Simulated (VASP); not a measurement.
Set up this calculation in VASP 6.6.1, as the native input.

* Task: single point
* Functional: r2SCAN
* Potentials or basis: VASP PAW PBE potentials, release 64 (Ga_d, N)
* Cutoff: 520 eV
* k mesh: 12 × 12 × 6
* Occupations: gaussian, width 0.05 eV
* Spin: no spin polarisation
* Dipole correction: no
* Further INCAR settings: ALGO = Normal; EDIFF = 1e-06; NBANDS = 26

GaN:

```xyz
4
Lattice="3.1224 0.0321 -0.1022 -1.5334 2.7180 0.0719 -0.1660 0.0390 5.1081" Properties=species:S:1:pos:R:3 pbc="T T T"
Ga    0.1029    2.1703   -0.4695
Ga    1.5237    0.7471    2.7722
N    -0.2667    1.9041    2.1252
N     1.5277    0.7471    4.4507
```

This cell differs from its parent crystal: atoms moved at random and the cell strained at random.

These files were run (other wordings do the same):

POSCAR

```
GaN
1.0
    3.1223841030      0.0320866295     -0.1021564511
   -1.5334042153      2.7180118590      0.0718805128
   -0.1659560637      0.0390218438      5.1080773842
Ga N
2 2
Direct
    0.4183039387      0.7948979224     -0.0947350459
    0.6446648596      0.2593169498      0.5519597378
    0.2760056788      0.6913723666      0.4118282523
    0.6610255229      0.2544127613      0.8809470558
```

INCAR.step1

```
SYSTEM = GaN
PREC = Accurate
ENCUT = 520
ISMEAR = 0
SIGMA = 0.05
LREAL = .FALSE.
LASPH = .TRUE.
NELM = 60
NBANDS = 26
GGA = PE
ALGO = Normal
EDIFF = 1E-4
LWAVE = .TRUE.
LCHARG = .FALSE.
```

INCAR.step2

```
SYSTEM = GaN
PREC = Accurate
ENCUT = 520
EDIFF = 1E-6
ISMEAR = 0
SIGMA = 0.05
LREAL = .FALSE.
LASPH = .TRUE.
NELM = 60
ALGO = Normal
ISIF = 2
LWAVE = .FALSE.
LCHARG = .FALSE.
METAGGA = R2SCAN
LMIXTAU = .TRUE.
NBANDS = 26
ISTART = 1
```

KPOINTS

```
regular mesh
0
G
  12 12 6
  0 0 0
```

Potentials or basis: VASP PAW PBE potentials, release 64 (Ga_d, N).

Launch:

```console
$ cat potpaw_PBE.64/Ga_d/POTCAR potpaw_PBE.64/N/POTCAR > POTCAR
$ cp INCAR.step1 INCAR
$ mpirun -np 1 vasp_std > vasp.out
$ cp INCAR.step2 INCAR
$ mpirun -np 1 vasp_std > vasp.out
```

Results of the run:

- Pressure: 115.9 GPa
- Largest force: 60.315 eV/Å
- Band gap on the k mesh: 0.52 eV, indirect (least direct gap 0.58 eV)

Caveat: the cell differs from its parent crystal (atoms moved at random and the cell strained at random); the PAW data sets were made with another functional, which shifts forces and pressure a little.

Wall time 11 min on 1 thread of AMD EPYC 9R45 96-Core Processor (Zen 5) (shared host), peak memory 0.46 GiB.
